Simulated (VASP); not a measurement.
Here is a VASP 6.6.1 calculation.

Contents of INCAR:

```
SYSTEM = InGaSe
PREC = Accurate
ENCUT = 500
EDIFF = 1E-6
ISMEAR = 0
SIGMA = 0.15
LREAL = .FALSE.
LASPH = .TRUE.
NELM = 120
ALGO = Normal
ISIF = 2
LWAVE = .FALSE.
LCHARG = .TRUE.
GGA = PE
LELF = .TRUE.
LVHAR = .TRUE.
NBANDS = 23
GGA_COMPAT = .FALSE.
```

KPOINTS

```
Automatic mesh
0
G
  4 4 3
  0 0 0
```

The input POSCAR:

```
InGaSe
1.0
    4.1739503681      0.0000000000      0.0000000000
    0.0000000000      4.1739503681      0.0000000000
    0.0000000000      0.0000000000      4.9363261884
In Ga Se
1 1 1
Direct
    0.0000000000      0.0000000000      0.0000000000
    0.5000000000      0.5000000000      0.0000000000
    0.5000000000      0.5000000000      0.5000000000
```

Potentials or basis: VASP PAW PBE potentials, release 64 (In_d, Ga_d, Se).

Run with:

```sh
$ cat potpaw_PBE.64/In_d/POTCAR potpaw_PBE.64/Ga_d/POTCAR potpaw_PBE.64/Se/POTCAR > POTCAR
$ mpirun -np 1 vasp_std > vasp.out
```

Q: What does it give for the band gap on the k mesh?

A: Zero (bands 16 and 17 overlap by 2.09 eV).

Q: Predict the pressure.

A: -0.1 GPa.

Stress tensor (GPa, compression positive):
```
-0.14  0.00  0.00
 0.00 -0.14  0.00
 0.00  0.00 -0.03
```

Caveat: the k points lie up to 0.42 Å⁻¹ apart, too coarse for converged energies and pressures of a metal; spin-orbit coupling is left out, which moves the levels of the heavy elements.

Timing: the PBE single point behind this (3 atoms in its input) needed 20 s (wall time) on one MPI rank of Intel Xeon 8481C. The host was shared, so the time is rough.
